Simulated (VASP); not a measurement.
Write the native input for VASP 6.6.1 that does the following.

```
Task                   : single point
Functional             : PBE
Potentials or basis    : VASP PAW PBE potentials, release 64 (Ge_d)
Cutoff                 : 500 eV
k mesh                 : 6 × 6 × 6
Occupations            : gaussian, width 0.01 eV
Spin                   : non-collinear spin, zero start, spin-orbit coupling
Starting moments       : [[0.0, 0.0, 0.0], [0.0, 0.0, 0.0]] μB
Dipole correction      : no
Further INCAR settings : ALGO = Normal; EDIFF = 1e-06; NBANDS = 40
```

The structure of Ge lies in POSCAR:

```
Ge
1.0
    0.0000000000      2.8289100000      2.8289100000
    2.8289100000      0.0000000000      2.8289100000
    2.8289100000      2.8289100000      0.0000000000
Ge
2
Direct
    0.0000000000      0.0000000000      0.0000000000
    0.2500000000      0.2500000000      0.2500000000
```

These files were run (other wordings do the same):

INCAR

```
PREC = Accurate
ENCUT = 500
EDIFF = 1E-6
ISMEAR = 0
SIGMA = 0.01
LREAL = F
LASPH = T
NELM = 200
ALGO = Normal
ISIF = 2
LWAVE = F
LCHARG = T
LNONCOLLINEAR = T
MAGMOM = 0 0 0 0 0 0
LORBIT = 11
LSORBIT = T
GGA_COMPAT = F
LORBMOM = T
GGA = PE
LVHAR = T
NBANDS = 40
```

KPOINTS

```
regular mesh
0
Gamma
  6 6 6
```

Potentials or basis: VASP PAW PBE potentials, release 64 (Ge_d).

Run with:

```sh
$ cat potpaw_PBE.64/Ge_d/POTCAR > POTCAR
$ mpirun -np 1 vasp_ncl > vasp.out
```

Results of the run:

- Pressure: 3.7 GPa
- Net moment: 0.00 μB per cell
- Valence electrons inside the program's atomic spheres: Ge 12.42

Caveat: the cell stands under pressure.

Wall time 97 s on 1 thread of Intel Xeon 8481C, with other jobs on the host, peak memory 0.28 GiB.
